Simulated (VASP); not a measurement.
# MoSe2 in VASP: a series of runs, part 2 of 2

VASP 6.6.1.

## Step 3: Single point, PBE+D3(BJ)

This run uses another cell than the first one.

The input, INCAR:

```
SYSTEM = MoSe2
ALGO = Normal ; DIPOL = 0.5 0.5 0.500
EDIFF = 1E-6 ; ENCUT = 400
GGA = PE ; GGA_COMPAT = .FALSE.
IDIPOL = 3 ; ISIF = 2
ISMEAR = 0 ; IVDW = 12
LASPH = .TRUE. ; LCHARG = .FALSE.
LDIPOL = .TRUE. ; LREAL = .FALSE.
LWAVE = .FALSE. ; NBANDS = 20
NELM = 120 ; NELMDL = -8
PREC = Accurate ; SIGMA = 0.1
```

The input, KPOINTS:

```
k-points
0
G
  15 15 1
  0 0 0
```

The input, POSCAR:

```
MoSe2
1.0
    3.2880000000      0.0000000000      0.0000000000
   -1.6440000000      2.8474915277      0.0000000000
    0.0000000000      0.0000000000     32.0000000000
Mo Se
1 2
Direct
    0.0000000000      0.0000000000      0.5000000000
    0.3333333333      0.6666666667      0.5554218750
    0.6666666667      0.3333333333      0.4445781250
```

Potentials or basis: VASP PAW PBE potentials, release 64 (Mo_sv, Se).

Command:

```bash
cat potpaw_PBE.64/Mo_sv/POTCAR potpaw_PBE.64/Se/POTCAR > POTCAR
mpirun -np 1 vasp_std > vasp.out
```

OUTCAR:

```text
SYSTEM = MoSe2
   EDIFF = 1E-6
   ENCUT = 400
   GGA = PE
   ISIF = 2
   ISMEAR = 0
   IVDW = 12
   LASPH = .TRUE.
   LREAL = .FALSE.
   NELM = 120
   NELMDL = -8
   PREC = Accurate
 IVDW          = 12

 ion  position               nearest neighbor table
   1  0.000  0.000  0.500-   2 2.60   3 2.60   3 2.60   2 2.60   3 2.60   2 2.60
   2  0.333  0.667  0.555-   1 2.60   1 2.60   1 2.60
   3  0.667  0.333  0.445-   1 2.60   1 2.60   1 2.60

  LATTYP: Found a hexagonal cell.
 ALAT       =     3.2880000000
 C/A-ratio  =     9.7323600973

  Lattice vectors:

 A1 = (   3.2880000000,   0.0000000000,   0.0000000000)
 A2 = (  -1.6440000000,   2.8474915277,   0.0000000000)
 A3 = (   0.0000000000,   0.0000000000,  32.0000000000)

Analysis of symmetry for initial positions (statically):
=====================================================================
 Subroutine PRICEL returns:
 Original cell was already a primitive cell.

 Routine SETGRP: Setting up the symmetry group for a
 hexagonal supercell.

 Subroutine GETGRP returns: Found 12 space group operations
 (whereof 12 operations were pure point group operations)
 out of a pool of 24 trial point group operations.

The static configuration has the point symmetry D_3d.

Analysis of symmetry for dynamics (positions and initial velocities):
=====================================================================
 Subroutine PRICEL returns:
 Original cell was already a primitive cell.

 Routine SETGRP: Setting up the symmetry group for a
 hexagonal supercell.

 Subroutine GETGRP returns: Found 12 space group operations
 (whereof 12 operations were pure point group operations)
 out of a pool of 24 trial point group operations.

The dynamic configuration has the point symmetry D_3d.

 Subroutine INISYM returns: Found 12 space group operations
 (whereof 12 operations are pure point group operations),
 and found     1 'primitive' translations

[... 122 lines left out ...]
   LHFCALC =     F    Hartree Fock is set to
   AEXX    =    0.0000 exact exchange contribution
   IVDW    =    12    specifies the selected vdW correction
   LEPSILON=     F    determine dielectric tensor
   LRPA    =     F    only Hartree local field effects (RPA)
 non-spin polarized calculation
 Gauss-broadening in eV      SIGMA  =   0.10
  energy-cutoff  :      400.00
  volume of cell :      299.60
 maximum number of plane-waves:      5497
 NGX is ok and might be reduce to    24
   NGX = 11   NGY = 11   NGZ =105

 dipolmoment           0.000000      0.000000      0.000000 electrons x Angstroem

 number of electron      26.0000005 magnetization

 dipolmoment           0.000000      0.000000     -0.000000 electrons x Angstroem

 Free energy of the ion-electron system (eV)
  ---------------------------------------------------
  ext. energy  EPLUGINS =         0.00000000
  ---------------------------------------------------
  free energy    TOTEN  =       -19.24687814 eV

  energy without entropy =      -19.24068547  energy(sigma->0) =      -19.24378180

 E-fermi :  -2.2942     XC(G=0):  -2.5712

 val. band max:       -2.3269744264   @ k =   0.2667   0.2667   0.0000
 cond. band min:      -2.1940694523   @ k =   0.2000   0.1333   0.0000
 fundamental gap:      0.1329049741
 Fermi energy:        -2.2942343108

 k-point     1 :       0.0000    0.0000    0.0000
  band No.  band energies     occupation
      1     -63.9070      2.00000
      2     -37.9856      2.00000
      3     -37.8845      2.00000
      4     -37.8845      2.00000
      5     -17.0379      2.00000
      6     -16.3171      2.00000
[... 541 lines left out ...]
     19       3.7073      0.00000
     20       5.5585      0.00000

 [... further k-points ...]

------------------------ aborting loop because EDIFF is reached ----------------------------------------

 vacuum level on the upper side and lower side of the slab       (xc-potential included)        -0.008        -0.008

 Edisp (eV)   -1.01737

 E8    (eV) :    -0.4676

  FORCE on cell =-STRESS in cart. coord.  units (eV):
  Direction    XX          YY          ZZ          XY          YZ          ZX
  --------------------------------------------------------------------------------------
  -------------------------------------------------------------------------------------
  Total      -2.17644    -2.17644    -2.86074    -0.00000     0.00000    -0.00000
  in kB     -11.63890   -11.63890   -15.29838    -0.00000     0.00000    -0.00000
  external pressure =      -12.86 kB  Pullay stress =        0.00 kB

 VOLUME and BASIS-vectors are now :
 -----------------------------------------------------------------------------
  energy-cutoff  :      400.00
  volume of cell :      299.60
      direct lattice vectors                 reciprocal lattice vectors
     3.288000000  0.000000000  0.000000000     0.304136253  0.175593148  0.000000000
    -1.644000000  2.847491528  0.000000000     0.000000000  0.351186295  0.000000000
     0.000000000  0.000000000 32.000000000     0.000000000  0.000000000  0.031250000

 POSITION                                       TOTAL-FORCE (eV/Angst)
 -----------------------------------------------------------------------------------
      0.00000      0.00000     16.00000        -0.000000      0.000000      0.000000
     -0.00000      1.89833     17.77350         0.000000      0.000000     -0.772551
      1.64400      0.94916     14.22650        -0.000000      0.000000      0.772551
 -----------------------------------------------------------------------------------
    total drift:                               -0.000000     -0.000000      0.000000

  FREE ENERGIE OF THE ION-ELECTRON SYSTEM (eV)
  ---------------------------------------------------
  free  energy   TOTEN  =       -20.2642465198 eV

  energy  without entropy=      -20.2580538535  energy(sigma->0) =      -20.26115019

 vacuum level on the upper side and lower side of the slab         2.299         2.299
```

stdout:

```text
POSCAR found type information on POSCAR MoSe
 POSCAR found :  2 types and       3 ions
 scaLAPACK will be used
 LDA part: xc-table for (Slater+PW92), standard interpolation
 POSCAR, INCAR and KPOINTS ok, starting setup
 FFT: planning ... GRIDC
 FFT: planning ... GRID_SOFT
 FFT: planning ... GRID
 WAVECAR not read
 entering main loop
```

Run time: 3.5 min. Hardware: 1 thread of Intel Xeon 8481C, shared host; peak memory 0.38 GiB.

Results:

| Item | Value |
| --- | --- |
| Free energy | -20.2642 eV |
| Largest force | 0.773 eV/Å |
| Band gap on the k mesh | zero (bands 13 and 14 overlap by 0.29 eV) |
| Dispersion energy per atom | -0.339 eV |

Forces on the atoms (eV/Å):
```
Mo   0.000  0.000  0.000
Se   0.000  0.000 -0.773
Se   0.000  0.000  0.773
```

The gap in the log of VASP goes by the Fermi energy; the results here count the filled bands.